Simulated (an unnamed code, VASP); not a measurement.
BN: VASP beside the unnamed code

The input INCAR:

```
SYSTEM = BN
PREC = Accurate
ENCUT = 520
EDIFF = 1E-7
ISMEAR = 0
SIGMA = 0.05
LREAL = .False.
LASPH = .True.
NELM = 80
ALGO = Normal
ISIF = 2
LWAVE = .False.
LCHARG = .True.
GGA = PE
LELF = .True.
LVHAR = .True.
NBANDS = 36
```

File KPOINTS:

```
regular mesh
0
Gamma
  10 10 2
  0 0 0
```

File POSCAR:

```
BN
1.0
    1.8123485118     -1.8123485118      0.0000000000
    1.8123485118      0.0000000000     -1.8123485118
   10.2698540772      5.7391640325      5.7391640325
B N
6 6
Direct
    0.6701798600     -0.3298201400      0.3958000000
    0.1423965267      0.1423965267      0.2291333333
    0.1979631933      0.1979631933      0.5624666667
    0.2535298600      0.2535298600      0.8958000000
   -0.2742534733     -0.2742534733      0.7291333333
    0.6146131933      0.6146131933      0.0624666667
    0.3021256933      0.3021256933      0.4374666667
   -0.2256576400     -0.2256576400      0.2708000000
   -0.1700909733     -0.1700909733      0.6041333333
   -0.1145243067     -0.1145243067      0.9374666667
   -0.6423076400     -0.6423076400      0.7708000000
    0.2465590267      0.2465590267      0.1041333333
```

Input for the unnamed code:

```yaml
crystal:
  lattice:
    - [1.8123485118, -1.8123485118, 0.0]
    - [1.8123485118, 0.0, -1.8123485118]
    - [10.2698540772, 5.7391640325, 5.7391640325]
  atoms:
    - { symbol: B, position: [0.67017986, -0.32982014, 0.3958] }
    - { symbol: B, position: [0.1423965267, 0.1423965267, 0.2291333333] }
    - { symbol: B, position: [0.1979631933, 0.1979631933, 0.5624666667] }
    - { symbol: B, position: [0.25352986, 0.25352986, 0.8958] }
    - { symbol: B, position: [-0.2742534733, -0.2742534733, 0.7291333333] }
    - { symbol: B, position: [0.6146131933, 0.6146131933, 0.0624666667] }
    - { symbol: "N", position: [0.3021256933, 0.3021256933, 0.4374666667] }
    - { symbol: "N", position: [-0.22565764, -0.22565764, 0.2708] }
    - { symbol: "N", position: [-0.1700909733, -0.1700909733, 0.6041333333] }
    - { symbol: "N", position: [-0.1145243067, -0.1145243067, 0.9374666667] }
    - { symbol: "N", position: [-0.64230764, -0.64230764, 0.7708] }
    - { symbol: "N", position: [0.2465590267, 0.2465590267, 0.1041333333] }
basis:
  ecutwfc: 420
kpoints:
  mp_grid: { grid: [10, 10, 2] }
hamiltonian:
  xc: pbe
scf:
  occupations: { method: gaussian, width: 0.05 }
output:
  forces: true
  stress: true
  eigenvalues: true
```

Alike in both runs: task single point; functional PBE; k mesh 10 × 10 × 2; occupations gaussian, width 0.05 eV; no spin polarisation.

|  | VASP | unnamed code |
| --- | --- | --- |
| version | VASP 6.6.1 | unnamed code |
| potentials or method | VASP PAW PBE potentials, release 64 (B, N) | scalar-relativistic, plane waves, PAW |
| plane-wave cutoff (eV) | 520 | 420 |
| valence electrons in the cell | 48 | 48 |

```tsv
	VASP	unnamed code	unnamed code less VASP
gap on the k mesh at the Fermi level (eV)	2.96	2.97	+0.009
least direct gap on the mesh (eV)	4.24	4.25	+0.011
pressure (GPa)	0.0	-0.2	-0.22
traceless stress, the component that is largest in VASP (GPa)	7.64	7.63	-0.015
rms of the force components (eV/Å)	0.729	0.729	+0.0004
```

Atom by atom the forces differ by 0.003 eV/Å (rms over components). The functional is the same, so the differences come from potentials, cutoffs and numerics.

Cost of the runs:

- unnamed code: 3.9 s of wall time on 2 threads of an Intel Xeon Platinum 8488C (Sapphire Rapids), started by `dft run input.yaml --threads 2 --pin off --max-ram 5120MiB --backend cpu --events-out ev --progress --plain --runs-dir out`.

Each time is that of a single run on a shared host, so it is rough. A run may also have computed things that aren't shown. The unnamed code was a development build.
